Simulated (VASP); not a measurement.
Input of a VASP 6.6.1 run:

File INCAR:

```
SYSTEM = LiNbO3
PREC = Accurate
ENCUT = 750
EDIFF = 1E-6
ISMEAR = 0
SIGMA = 0.05
LREAL = .FALSE.
LASPH = .TRUE.
NELM = 120
ALGO = Normal
ISIF = 2
LWAVE = .FALSE.
LCHARG = .FALSE.
GGA = CA
NBANDS = 45
GGA_COMPAT = .FALSE.
```

KPOINTS

```
regular mesh
0
G
  6 6 6
  0 0 0
```

POSCAR

```
LiNbO3
1.0
    2.5451166458      1.4694237806      4.2310019120
   -2.5451166458      1.4694237806      4.2310019120
    0.0000000000     -2.9388475612      4.2310019121
Li Nb O
2 2 6
Direct
    0.2820532489      0.2820532489      0.2820532489
    0.7820532489      0.7820532489      0.7820532489
    0.9985425380      0.9985425380      0.9985425380
    0.4985425380      0.4985425380      0.4985425380
    0.1062571809      0.3667678423      0.7180491900
    0.7180491900      0.1062571809      0.3667678423
    0.3667678423      0.7180491900      0.1062571809
    0.2180491900      0.8667678423      0.6062571809
    0.8667678423      0.6062571809      0.2180491900
    0.6062571809      0.2180491900      0.8667678423
```

Potentials or basis: VASP PAW LDA potentials, release 64 (Li_sv, Nb_sv, O).

Command:

```console
$ cat potpaw_LDA.64/Li_sv/POTCAR potpaw_LDA.64/Nb_sv/POTCAR potpaw_LDA.64/O/POTCAR > POTCAR
$ mpirun -np 1 vasp_std > vasp.out
```

(1) Predict the pressure.

(2) Predict the largest force.

(3) What does it give for the band gap on the k mesh?

## Answers

(1) 15.7 GPa.

(2) 0.669 eV/Å.

(3) 3.67 eV (least direct gap 3.75 eV).

Caveat: the stress differs along the axes, from 12 to 24 GPa.

Cost: the LDA single point behind this (10 atoms in its input) took 5.2 min of wall time on one MPI rank of virtual AMD Turin. The host was shared with other jobs.
